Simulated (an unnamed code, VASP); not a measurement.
One calculation of Al3Cu, two programs

```xyz
4
Lattice="3.8034 0.0000 0.0000 0.0000 4.0864 0.0000 0.0000 0.0000 3.6749" Properties=species:S:1:pos:R:3 pbc="T T T"
Al    0.0000    2.0432    1.8374
Al    1.9017    0.0000    1.8374
Al    1.9017    2.0432    0.0000
Cu    0.0000    0.0000    0.0000
```

Change from the starting cell: strain +e along x and -e along y -0.0367, strain +e along z and -e/2 along x and y -0.0467.

Alike in both runs: task single point; functional LDA; k mesh 10 × 10 × 10; occupations gaussian, width 0.15 eV; no spin polarisation.

|  | VASP | unnamed code |
| --- | --- | --- |
| version | VASP 6.6.1 | unnamed code |
| potentials or method | VASP PAW LDA potentials, release 64 (Al, Cu), cutoff 520 eV | scalar-relativistic, plane waves, PAW |
| valence electrons in the cell | 20 | 28 |

VASP gave:

* gap on the k mesh at the Fermi level (eV): none
* pressure (GPa): 1.3
* traceless stress, the component that is largest in VASP (GPa): -6.43

Q: Estimate the unnamed code's values.

A: gap on the k mesh at the Fermi level (eV): none; pressure (GPa): 0.8; traceless stress, the component that is largest in VASP (GPa): -6.38.

LDA's correlation is that of Perdew and Zunger in VASP and of Perdew and Wang (1992) in the unnamed code. A gap of «none» marks a metal or a gap that the smearing closes. VASP's potentials hold 20 valence electrons a cell and the unnamed code's 28, so a difference there can come from the potentials and not from the codes.

How long it took:

- unnamed code: 19 s of wall time on 2 threads of an Arm Neoverse N1, started by `dft run input.yaml --threads 2 --pin off --max-ram 4096MiB --backend cpu --events-out ev --progress --plain --runs-dir out`.

Each run was timed once on a shared host, so it is rough. A run may also have computed things that aren't shown. The unnamed code was a development build. These times show the scale of the cost.
